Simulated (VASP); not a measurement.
Input of a VASP 6.6.1 run:

INCAR

```
SYSTEM = MgCdC4N4
PREC = Accurate
ENCUT = 840
EDIFF = 1E-6
ISMEAR = 0
SIGMA = 0.1
LREAL = .False.
LASPH = .True.
NELM = 120
ALGO = Normal
ISIF = 2
LWAVE = .False.
LCHARG = .False.
GGA = PE
NBANDS = 44
GGA_COMPAT = .False.
```

File KPOINTS:

```
Automatic mesh
0
Gamma
  4 4 4
  0 0 0
```

File POSCAR:

```
MgCdC4N4
1.0
    6.0575590200      0.0000000000      0.0000000000
    0.0000000000      6.0575590200      0.0000000000
    0.0000000000      0.0000000000      6.0575590200
Mg Cd C N
1 1 4 4
Direct
    0.5000000000      0.5000000000      0.5000000000
    0.0000000000      0.0000000000      0.0000000000
    0.1907167400      0.1907167400      0.1907167400
    0.1907167400      0.8092832600      0.8092832600
    0.8092832600      0.1907167400      0.8092832600
    0.8092832600      0.8092832600      0.1907167400
    0.3022302700      0.3022302700      0.3022302700
    0.3022302700      0.6977697300      0.6977697300
    0.6977697300      0.3022302700      0.6977697300
    0.6977697300      0.6977697300      0.3022302700
```

Potentials or basis: VASP PAW PBE potentials, release 64 (Mg_sv, Cd_sv_GW, C, N).

Launch:

```bash
$ cat potpaw_PBE.64/Mg_sv/POTCAR potpaw_PBE.64/Cd_sv_GW/POTCAR potpaw_PBE.64/C/POTCAR potpaw_PBE.64/N/POTCAR > POTCAR
$ mpirun -np 1 vasp_std > vasp.out
```

Question: Predict the largest force.

Answer: 3.051 eV/Å.

Question: What does it give for the band gap on the k mesh?

Answer: 5.81 eV (least direct gap 5.98 eV).

Forces on the atoms (eV/Å):
```
Mg   0.000  0.000  0.000
Cd   0.000  0.000  0.000
C    1.762  1.762  1.762
C    1.762 -1.762 -1.762
C   -1.762  1.762 -1.762
C   -1.762 -1.762  1.762
N   -0.008 -0.008 -0.008
N   -0.008  0.008  0.008
N    0.008 -0.008  0.008
N    0.008  0.008 -0.008
```

Caveat: forces of over 1 eV/Å act on the atoms, so gaps and moduli don't describe the material at rest. A k mesh can miss the band edges.

Cost: the PBE single point behind this (10 atoms in its input) took 3.7 min on one MPI rank of AMD EPYC 7R13 (Zen 3). The host was shared, so the time is rough.
